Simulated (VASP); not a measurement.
Runs of VASP 6.6.1 on AcS. The structure is that of space group Fm-3m (No. 225), or close to it. The cells are those of the table. 

| cell | k mesh | gap on the mesh (eV) | pressure (GPa) |
| --- | --- | --- | --- |
| a = 4.401 Å, angles 60.0°, 2 atoms | 10 × 10 × 10 | none | -4.2 |
| a = 4.360 Å, angles 60.0°, 2 atoms | 10 × 10 × 10 | none | -2.6 |
| a = 4.307 Å, angles 60.0°, 2 atoms | 10 × 10 × 10 | none | -0.1 |
| a = 4.560 Å, angles 60.0°, 2 atoms | 6 × 6 × 6 | none | (a) |
| a = 4.308 Å, angles 60.0°, 2 atoms | 10 × 10 × 10 | none | -0.1 |

Alike in all rows: task single point; level PBE; potentials or basis VASP PAW PBE potentials, release 64 (Ac, S); no spin polarisation; cutoff (eV) 520; smearing gaussian 0.05 eV.

Estimate the missing entries.

(a) -8.2.

Caveats: spin-orbit coupling is left out, which moves the levels of the heavy elements; an odd number of electrons without spin polarisation forces a metal; a magnetic or distorted state may lie lower; the cell stands under tension (at least some runs).

A k mesh can miss the band edges, and the runs leave out spin-orbit coupling on Ac.

A gap of «none» marks levels without a gap at the run's occupations.

Time and hardware: 5 timed runs behind this (PBE single point; inputs of 2 atoms) needed 17 to 76 s of wall time each (median 28 s), on one MPI rank of AMD EPYC 7R43 (Zen 3) or Intel Xeon 6975P-C (Granite Rapids). Launch command: `mpirun -np 1 vasp_std > vasp.out`. The hosts were shared with other jobs.
